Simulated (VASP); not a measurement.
## NaCaOF (an interface model): single point with PBE

The system is NaCaOF (an interface model).

```
Ca O Na F
1.0
     3.41584    0.00000    0.00000
     0.00000    3.41584    0.00000
     0.00000    0.00000    9.44082
Ca O Na F
2 2 2 2
Direct
  0.00000 0.00000 0.00280
  0.50000 0.50000 0.25304
  0.50000 0.50000 0.00362
  0.00000 0.00000 0.25222
  0.00000 0.00000 0.50420
  0.50000 0.50000 0.75165
  0.50000 0.50000 0.50724
  0.00000 0.00000 0.74860
```

```
Program             : VASP 6.6.1
Task                : single point
Functional          : PBE
Potentials or basis : VASP PAW PBE potentials, release 64 (Ca_sv, O, Na_pv, F)
Cutoff              : 520 eV
k mesh              : 8 × 8 × 4
Occupations         : gaussian, width 0.03 eV
Spin                : no spin polarisation
```

The pressure is -0.3 GPa, the largest force is 0.023 eV/Å and the band gap on the k mesh is 3.40 eV.

Forces on the atoms (eV/Å):
```
Ca   0.000  0.000 -0.013
Ca   0.000  0.000  0.013
O    0.000  0.000 -0.023
O    0.000  0.000  0.023
Na   0.000  0.000  0.007
Na   0.000  0.000 -0.007
F    0.000  0.000  0.021
F    0.000  0.000 -0.021
```

Stress tensor (GPa, compression positive):
```
-1.26  0.00  0.00
 0.00 -1.26  0.00
 0.00  0.00  1.52
```

Levels at points of the mesh, in eV from the valence-band top:
```tsv
k point	band 26	band 27	band 28	band 29	band 30	band 31	band 32	band 33	band 34	band 35
(0.00, 0.00, 0.00)	-0.68	-0.22	-0.22	0.00	0.00	3.40	4.07	5.37	5.93	6.09
(0.50, 0.00, 0.00)	-2.07	-1.01	-1.01	-0.91	-0.91	6.53	6.53	6.88	6.88	7.79
(0.50, 0.50, 0.00)	-1.08	-0.64	-0.64	-0.54	-0.54	4.65	4.65	7.04	7.04	8.03
(0.00, 0.00, 0.50)	-0.83	-0.22	-0.22	0.00	0.00	3.94	4.07	4.77	5.36	6.90
(0.50, 0.00, 0.50)	-2.07	-1.01	-1.01	-0.91	-0.91	6.60	6.60	6.86	6.86	7.51
(0.50, 0.50, 0.50)	-1.07	-0.65	-0.65	-0.55	-0.55	4.66	4.66	7.03	7.03	8.08
```

It took 3.3 min on 1 thread of Intel(R) Xeon(R) Platinum 8259CL CPU @ 2.50GHz (Skylake/Cascade Lake), with other jobs on the host, peak memory 0.33 GiB.
